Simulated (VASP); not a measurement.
# PbSe in VASP: a series of runs, part 2 of 2

VASP 6.6.1. The steps go on from the part before.

### 3 Single point, LDA

Input file INCAR:

```
SYSTEM = PbSe
PREC     = Accurate       ! precision mode
ENCUT    = 400            ! plane-wave cutoff, eV
EDIFF    = 1E-6           ! SCF threshold, eV
ISMEAR   = -1             ! smearing method
SIGMA    = 0.2            ! smearing width, eV
LREAL    = .FALSE.        ! projectors in reciprocal space
LASPH    = .TRUE.         ! aspherical terms in the spheres
NELM     = 120            ! most SCF steps
ALGO     = Normal         ! electronic algorithm
ISIF     = 2              ! what is computed and relaxed
LWAVE    = .FALSE.        ! write WAVECAR
LCHARG   = .FALSE.        ! write CHGCAR
LDIPOL   = .TRUE.       
IDIPOL   = 3            
DIPOL    = 0.5 0.5 0.500
GGA      = CA             ! functional
NBANDS   = 28             ! bands
EFIELD   = -0.1         
GGA_COMPAT= .FALSE.      
NELMDL   = -8
```

Input file KPOINTS:

```
Automatic mesh
0
G
  4 4 1
  0 0 0
```

Input file POSCAR:

```
PbSe
1.0
    4.3284130000      0.0000000000      0.0000000000
    0.0000000000      4.3284130000      0.0000000000
    0.0000000000      0.0000000000     15.0606501841
Pb Se
2 2
Direct
    0.0000000000      0.0000000000      0.3983891749
    0.5000000000      0.5000000000      0.6016108251
    0.5000000000      0.5000000000      0.3983891749
    0.0000000000      0.0000000000      0.6016108251
```

Potentials or basis: VASP PAW LDA potentials, release 64 (Pb_d, Se).

The run is started by

```bash
cat potpaw_LDA.64/Pb_d/POTCAR potpaw_LDA.64/Se/POTCAR > POTCAR
mpirun -np 1 vasp_std > vasp.out
```

OUTCAR:

```text
SYSTEM = PbSe
   PREC = Accurate
   ENCUT = 400
   EDIFF = 1E-6
   ISMEAR = -1
   LREAL = .FALSE.
   LASPH = .TRUE.
   NELM = 120
   ISIF = 2
   GGA = CA
   NELMDL = -8

 ion  position               nearest neighbor table
   1  0.000  0.000  0.398-   4 3.06   3 3.06   3 3.06   3 3.06   3 3.06
   2  0.500  0.500  0.602-   3 3.06   4 3.06   4 3.06   4 3.06   4 3.06
   3  0.500  0.500  0.398-   2 3.06   1 3.06   1 3.06   1 3.06   1 3.06
   4  0.000  0.000  0.602-   1 3.06   2 3.06   2 3.06   2 3.06   2 3.06

  LATTYP: Found a simple tetragonal cell.
 ALAT       =     4.3284130000
 C/A-ratio  =     3.4794854798

  Lattice vectors:

 A1 = (   4.3284130000,   0.0000000000,   0.0000000000)
 A2 = (   0.0000000000,   4.3284130000,   0.0000000000)
 A3 = (   0.0000000000,   0.0000000000,  15.0606501841)

Analysis of symmetry for initial positions (statically):
=====================================================================
 Subroutine PRICEL returns:
 Original cell was already a primitive cell.

 Routine SETGRP: Setting up the symmetry group for a
 simple tetragonal supercell.

 Subroutine GETGRP returns: Found 16 space group operations
 (whereof  8 operations were pure point group operations)
 out of a pool of 16 trial point group operations.

The static configuration has the point symmetry C_4v.
 The point group associated with its full space group is D_4h.

Analysis of symmetry for dynamics (positions and initial velocities):
=====================================================================
 An external electric field (EFIELD) may reduce the allowed symmetry operations
 Subroutine PRICEL returns:
 Original cell was already a primitive cell.

 Routine SETGRP: Setting up the symmetry group for a
 simple tetragonal supercell.

 Subroutine GETGRP returns: Found  8 space group operations
 (whereof  8 operations were pure point group operations)
 out of a pool of 16 trial point group operations.

The dynamic configuration has the point symmetry C_4v.

 Subroutine INISYM returns: Found  8 space group operations
 (whereof  8 operations are pure point group operations),
 and found     1 'primitive' translations

----------------------------------------------------------------------------------------

                                     Primitive cell

  volume of cell :     282.1637

  direct lattice vectors                    reciprocal lattice vectors
     4.328413000  0.000000000  0.000000000     0.231031558  0.000000000  0.000000000
     0.000000000  4.328413000  0.000000000     0.000000000  0.231031558  0.000000000
     0.000000000  0.000000000 15.060650184     0.000000000  0.000000000  0.066398196

  length of vectors
     4.328413000  4.328413000 15.060650184     0.231031558  0.231031558  0.066398196

  position of ions in fractional coordinates (direct lattice)
     0.000000000  0.000000000  0.398389175
     0.500000000  0.500000000  0.601610825
     0.500000000  0.500000000  0.398389175
     0.000000000  0.000000000  0.601610825

  ion indices of the primitive-cell ions
   primitive index   ion index
                 1           1
                 2           2
                 3           3
                 4           4

[... 29 lines left out ...]
  0.250000  0.000000  0.000000      4.000000
  0.500000  0.000000  0.000000      2.000000
  0.250000  0.250000  0.000000      4.000000
  0.500000  0.250000  0.000000      4.000000
  0.500000  0.500000  0.000000      1.000000
   k-points           NKPTS =      6   k-points in BZ     NKDIM =      6   number of bands    NBANDS=     28
   number of dos      NEDOS =    301   number of ions     NIONS =      4
   total plane-waves  NPLWV =  76832
   dimension x,y,z NGX =    28 NGY =   28 NGZ =   98
   dimension x,y,z NGXF=    56 NGYF=   56 NGZF=  196
   ions per type =               2   2
   NGX,Y,Z   is equivalent  to a cutoff of  10.75, 10.75, 10.82 a.u.
   NGXF,Y,Z  is equivalent  to a cutoff of  21.51, 21.51, 21.64 a.u.
 SYSTEM =  PbSe
   PREC   = accura    normal or accurate (medium, high low for compatibility)
   ISTART =      0    job   : 0-new  1-cont  2-samecut
   ICHARG =      2    charge: 1-file 2-atom 10-const
   ISPIN  =      1    spin polarized calculation?
   LNONCOLLINEAR =      F non collinear calculations
   LSORBIT =      F    spin-orbit coupling
   LASPH  =      T    aspherical Exc in radial PAW
   ENCUT  =  400.0 eV  29.40 Ry    5.42 a.u.   7.06  7.06 24.56*2*pi/ulx,y,z
   NELM   =    120;   NELMIN=  2; NELMDL= -8     # of ELM steps
   EDIFF  = 0.1E-05   stopping-criterion for ELM
   LREAL  =      F    real-space projection
   EDIFFG = 0.1E-04   stopping-criterion for IOM
   NSW    =      0    number of steps for IOM
   IBRION =     -1    ionic relax: 0-MD 1-quasi-New 2-CG
   NFREE  =      0    steps in history (QN), initial steepest desc. (CG)
   ISIF   =      2    stress and relaxation
   ISYM   =      2    0-nonsym 1-usesym 2-fastsym
   POTIM  = 0.5000    time-step for ionic-motion
   TEBEG  =    0.0;   TEEND  =   0.0 temperature during run
   PSTRESS=    0.0 pullay stress
   NELECT =      40.0000    total number of electrons
   NUPDOWN=      -1.0000    fix difference up-down
   EMIN   =  10.00;   EMAX   =-10.00  energy-range for DOS
   EFERMI =   0.00;   METHOD = LEGACY
   ISMEAR =    -1;   SIGMA  =   0.20  broadening in eV -4-tet -1-fermi 0-gaus
   EFERMI_NEDOS =   21; number of points for ismear=-14 and -15
   IALGO  =     38    algorithm
   IMIX   =      4    mixing-type and parameters
     AMIX     =   0.40;   BMIX     =  1.00
     AMIX_MAG =   1.60;   BMIX_MAG =  1.00
  volume/ion in A,a.u.               =      70.54       476.03
  Fermi-wavevector in a.u.,A,eV,Ry     =   0.853613  1.613095  9.913960  0.728656
  Thomas-Fermi vector in A             =   1.970083
   LORBIT       =      0    0 simple, 1 ext, 2 COOP (PROOUT), +10 PAW based schemes
   GGA     = CA    functional components
   LHFCALC =     F    Hartree Fock is set to
   AEXX    =    0.0000 exact exchange contribution
   IVDW    =     0    specifies the selected vdW correction
   LEPSILON=     F    determine dielectric tensor
   LRPA    =     F    only Hartree local field effects (RPA)
 non-spin polarized calculation
  energy-cutoff  :      400.00
  volume of cell :      282.16
 maximum number of plane-waves:      5146
   NGX = 15   NGY = 15   NGZ = 49

 dipolmoment           0.000000      0.000000      0.000000 electrons x Angstroem

 number of electron      39.9999991 magnetization

 dipolmoment           0.000000      0.000000     -0.060598 electrons x Angstroem

 Free energy of the ion-electron system (eV)
  ---------------------------------------------------
  ext. energy  EPLUGINS =         0.00000000
  ---------------------------------------------------
  free energy    TOTEN  =       -18.01703989 eV

  energy without entropy =      -17.95862768  energy(sigma->0) =      -17.98783378

 E-fermi :  -0.3251     XC(G=0):  -4.8106

 val. band max:       -0.9410167447   @ k =   0.5000   0.0000   0.0000
 cond. band min:       0.3253262872   @ k =   0.5000   0.0000   0.0000
 fundamental gap:      1.2663430319
 Fermi energy:        -0.3251359024

 k-point     1 :       0.0000    0.0000    0.0000
  band No.  band energies     occupation
      1     -17.5319      2.00000
      2     -17.4707      2.00000
      3     -17.4361      2.00000
      4     -17.4361      2.00000
      5     -17.4178      2.00000
      6     -17.4130      2.00000
[... 175 lines left out ...]
     27       5.2576      0.00000
     28       5.2576      0.00000

------------------------ aborting loop because EDIFF is reached ----------------------------------------

 vacuum level on the upper side and lower side of the slab       (xc-potential included)         0.304        -0.619

  FORCE on cell =-STRESS in cart. coord.  units (eV):
  Direction    XX          YY          ZZ          XY          YZ          ZX
  --------------------------------------------------------------------------------------
  -------------------------------------------------------------------------------------
  Total       -2.3735181     -2.3735181     -4.7280173      0.0000000      0.0000000      0.0000000
  in kB      -13.4772730    -13.4772730    -26.8465528      0.0000000      0.0000000      0.0000000
  external PRESSURE =     -17.9336996 kB  Pullay stress =       0.0000000 kB

 VOLUME and BASIS-vectors are now :
 -----------------------------------------------------------------------------
  energy-cutoff  :      400.00
  volume of cell :      282.16
      direct lattice vectors                 reciprocal lattice vectors
     4.328413000  0.000000000  0.000000000     0.231031558  0.000000000  0.000000000
     0.000000000  4.328413000  0.000000000     0.000000000  0.231031558  0.000000000
     0.000000000  0.000000000 15.060650184     0.000000000  0.000000000  0.066398196

 POSITION                                       TOTAL-FORCE (eV/Angst)
 -----------------------------------------------------------------------------------
      0.00000      0.00000      6.00000         0.000000      0.000000      0.860843
      2.16421      2.16421      9.06065         0.000000     -0.000000     -0.815771
      2.16421      2.16421      6.00000         0.000000      0.000000      0.665160
      0.00000      0.00000      9.06065         0.000000      0.000000     -0.710232
 -----------------------------------------------------------------------------------
    total drift:                                0.000000      0.000000     -0.000292

  FREE ENERGIE OF THE ION-ELECTRON SYSTEM (eV)
  ---------------------------------------------------
  free  energy   TOTEN  =       -18.0170398904 eV

  energy  without entropy=      -17.9586276778  energy(sigma->0) =      -17.98783378

 vacuum level on the upper side and lower side of the slab         3.997         3.109
```

Wall time 53 s (1 thread of Intel Xeon 8481C, shared host); peak memory 0.22 GiB.

Results:

```
Free energy            : -18.0170 eV
Largest force          : 0.861 eV/Å
Band gap on the k mesh : 1.27 eV
```

Forces on the atoms (eV/Å):
```
Pb   0.000  0.000  0.861
Pb   0.000  0.000 -0.816
Se   0.000  0.000  0.665
Se   0.000  0.000 -0.710
```

Caveat: spin-orbit coupling is left out, which moves the levels of the heavy elements.
